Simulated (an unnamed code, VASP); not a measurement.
**RbBr in VASP and in the unnamed code**

INCAR

```
SYSTEM = RbBr
ALGO = Normal
EDIFF = 1E-8
ENCUT = 520
GGA = PS
ISIF = 2
ISMEAR = -1
LASPH = .True.
LCHARG = .False.
LEFG = .True.
LREAL = .False.
LWAVE = .False.
NBANDS = 15
NELM = 80
PREC = Accurate
SIGMA = 0.03
```

The input KPOINTS:

```
k-points
0
Gamma
  7 7 7
  0 0 0
```

The input POSCAR:

```
RbBr
1.0
    0.0342750000      3.4446375000      3.4446375000
    3.4446375000      0.0342750000      3.4446375000
    3.4446375000      3.4446375000      0.0342750000
Rb Br
1 1
Direct
    0.0000000000      0.0000000000      0.0000000000
    0.5000000000      0.5000000000      0.5000000000
```

Input for the unnamed code:

```yaml
crystal:
  lattice:
    - [0.034275, 3.4446375, 3.4446375]
    - [3.4446375, 0.034275, 3.4446375]
    - [3.4446375, 3.4446375, 0.034275]
  atoms:
    - { symbol: Rb, position: [0.0, 0.0, 0.0] }
    - { symbol: Br, position: [0.5, 0.5, 0.5] }
kpoints:
  mp_grid: { grid: [7, 7, 7] }
scf:
  occupations: { method: fermi_dirac, width: 0.03 }
hamiltonian:
  xc: pbesol
  pseudopotentials: { kind: all_electron, datasets: crystal }
output:
  forces: true
  stress: true
  eigenvalues: true
  efg: { contact_densities: true }
```

Change from the starting cell: equal xy, yz and zx shear strains of +1 %, crystal datasets.

Alike in both runs: task electric field gradients; functional PBEsol; k mesh 7 × 7 × 7; occupations fermi-dirac, width 0.03 eV; no spin polarisation.

|  | VASP | unnamed code |
| --- | --- | --- |
| version | VASP 6.6.1 | unnamed code |
| potentials or method | VASP PAW PBE potentials, release 64 (Rb_sv, Br), cutoff 520 eV | all-electron PAW with datasets made for the crystal, scalar-relativistic |

The unnamed code gave:

```
gap on the k mesh at the Fermi level (eV)            : 4.20
pressure (GPa)                                       : -0.1
size of Vzz on the site where it differs most (V/Å²) : 2.2
```

**Question.** What did VASP give for the same quantities?

**Answer.** gap on the k mesh at the Fermi level (eV): 4.20; pressure (GPa): 0.0; size of Vzz on the site where it differs most (V/Å²): 1.9.

VASP's potentials were made for PBE, not for PBEsol. The unnamed code ran all-electron here, and VASP with PAW potentials.

How long it took:

|  | VASP | unnamed code |
| --- | --- | --- |
| wall time | not given | 4.4 s |
| run on | 1 core | 1 thread |
| processor | Intel Xeon Platinum 8259CL (Skylake/Cascade Lake) | Arm Neoverse V2 |
| launch command | `mpirun -np 1 vasp_std > vasp.out` | `dft run input.yaml --threads 1 --pin off --max-ram 3072MiB --backend cpu --events-out ev --progress --plain --runs-dir out` |

Each time is that of a single run on a host shared with other jobs, which can slow it. A run may also have computed things that aren't shown. The unnamed code was a development build.
